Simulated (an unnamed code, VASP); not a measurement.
**Two plane-wave programs on IrO2**

```
CELL_PARAMETERS angstrom
4.50288 0.00000 0.00000
0.00000 4.50288 0.00000
0.00000 0.00000 3.17215
ATOMIC_POSITIONS crystal
Ir 0.50000 0.50000 0.50000
Ir 0.00000 0.00000 0.00000
O 0.69148 0.69148 0.00000
O 0.80852 0.19148 0.50000
O 0.30852 0.30852 0.00000
O 0.19148 0.80852 0.50000
```

Alike in both runs: functional PBE; dispersion D3(BJ); k mesh 8 × 8 × 12; occupations gaussian, width 0.1 eV; no spin polarisation.

The unnamed code relaxed the structure, and its values are those at the end. VASP's run is a single point on that final structure, the one shown.

|  | VASP | unnamed code |
| --- | --- | --- |
| version | VASP 6.6.1 | unnamed code |
| potentials or method | VASP PAW PBE potentials, release 64 (Ir_sv_GW, O) | scalar-relativistic, plane waves, PAW |
| plane-wave cutoff (eV) | 700 | 420 |
| valence electrons in the cell | 58 | 58 |

The unnamed code gave:

```
gap on the k mesh at the Fermi level (eV) : none
pressure (GPa)                            : 0.0
rms of the force components (eV/Å)        : 0.000
```

Q: What did VASP give for the same quantities?

A: gap on the k mesh at the Fermi level (eV): none; pressure (GPa): -0.4; rms of the force components (eV/Å): 0.003.

A gap of «none» marks a metal or a gap that the smearing closes.

Spin-orbit coupling is off throughout.

Cost of the runs:

|  | unnamed code | VASP |
| --- | --- | --- |
| wall time | 119 s | not given |
| run on | 1 thread | 1 core |
| processor | Arm Neoverse N1 | Intel Xeon Platinum 8259CL (Skylake/Cascade Lake) |
| launch command | `dft run input.yaml --threads 1 --pin off --max-ram 2560MiB --backend cpu --events-out ev --progress --plain --runs-dir out` | `mpirun -np 1 vasp_std > vasp.out` |

Each run was timed once on a host shared with other jobs, which can slow it. The unnamed code's time covers its whole relaxation, of 6 steps. The unnamed code was a development build. These times show the scale of the cost.
